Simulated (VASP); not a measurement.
Runs of VASP 6.6.1 on Se. The structure is that of space group R-3m (No. 166), or close to it. The cells are those of the table. 

```csv
task,cell,k mesh,cutoff (eV),smearing,gap on the mesh (eV),pressure (GPa)
relaxation of cell and atoms,"relaxed to 125 GPa from a = 2.424 Å, angles 106.4°, 1 atom",9 × 9 × 9,550,gaussian 0.1 eV,none,125.0
relaxation of cell and atoms,"relaxed to 148 GPa from a = 2.391 Å, angles 106.4°, 1 atom",21 × 21 × 21,600,fermi-dirac 0.1 eV,none,148.0
single point,"a = 2.391 Å, angles 106.4°, 1 atom",9 × 9 × 9,550,gaussian 0.1 eV,none,149.0
single point,"a = 2.424 Å, angles 106.4°, 1 atom",9 × 9 × 9,550,gaussian 0.1 eV,none,(a)
relaxation of cell and atoms,"relaxed from a = 2.391 Å, angles 107.2°, 1 atom",9 × 9 × 9,550,gaussian 0.1 eV,none,-0.3
single point,"a = 2.391 Å, angles 107.2°, 1 atom",9 × 9 × 9,550,gaussian 0.1 eV,none,161.1
```

Alike in all rows: level r2SCAN; potentials or basis VASP PAW PBE potentials, release 64 (Se); no spin polarisation.

Q: Estimate the missing entries.

A: (a) 125.8.

Caveats: the PAW data sets were made with another functional, which shifts forces and pressure a little; the cell is relaxed towards a set pressure, so the run minimises the enthalpy, not the energy (at least some runs); the cell stands under pressure (at least some runs); the stress differs along the axes, from 158 to 166 GPa (at least some runs).

A k mesh can miss the band edges, and the runs leave out spin-orbit coupling on Se.

A gap of «none» marks levels without a gap at the run's occupations.

Wall times: r2SCAN single point (3 runs), 23 to 45 s each; r2SCAN cell relaxation (3 runs), 3.8 to 12 min each. They ran on one MPI rank of various Intel Xeon processors. Launch command: `mpirun -np 1 vasp_std > vasp.out`. Each time covers all that its run computed. The hosts were shared with other jobs, which can slow a run.
